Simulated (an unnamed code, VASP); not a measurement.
Al2Ru in VASP and in the unnamed code

```
Al Ru
1.0
     0.00000    3.98984    4.39153
     2.35247    0.00000    4.39153
     2.35247    3.98984    0.00000
Al Ru
4 2
Direct
  0.07906 0.42094 0.07906
  0.42094 0.07906 0.42094
  0.17094 0.82906 0.17094
  0.82906 0.17094 0.82906
  0.75000 0.75000 0.75000
  0.50000 0.50000 0.50000
```

Alike in both runs: task single point; functional r2SCAN; k mesh 10 × 10 × 10; occupations gaussian, width 0.01 eV; no spin polarisation.

|  | VASP | unnamed code |
| --- | --- | --- |
| version | VASP 6.6.1 | unnamed code |
| potentials or method | VASP PAW PBE potentials, release 64 (Al, Ru_pv) | scalar-relativistic, plane waves, PAW |
| plane-wave cutoff (eV) | 520 | 500 |
| valence electrons in the cell | 40 | 44 |

```tsv
	VASP	unnamed code	unnamed code less VASP
gap on the k mesh at the Fermi level (eV)	0.18	0.17	-0.006
least direct gap on the mesh (eV)	1.37	1.37	+0.003
pressure (GPa)	-0.1	0.0	+0.11
```

VASP's potentials were made for PBE, not for r2SCAN. With one functional, cell and mesh, what is left measures potentials, basis and numerics. VASP's potentials hold 40 valence electrons a cell and the unnamed code's 44, so a difference there can come from the potentials and not from the codes.

Run times:

|  | VASP | unnamed code |
| --- | --- | --- |
| wall time | not given | 61 s |
| run on | 1 core | 1 thread |
| processor | AMD EPYC 9R14 (Zen 4) | Arm Neoverse V2 |
| launch command | `mpirun -np 1 vasp_std > vasp.out` | `dft run input.yaml --threads 1 --pin off --max-ram 2560MiB --backend cpu --events-out ev --progress --plain --runs-dir out` |

Each run was timed once on a shared host, so it is rough. A run may also have computed things that aren't shown. The unnamed code was a development build. These times show the scale of the cost.
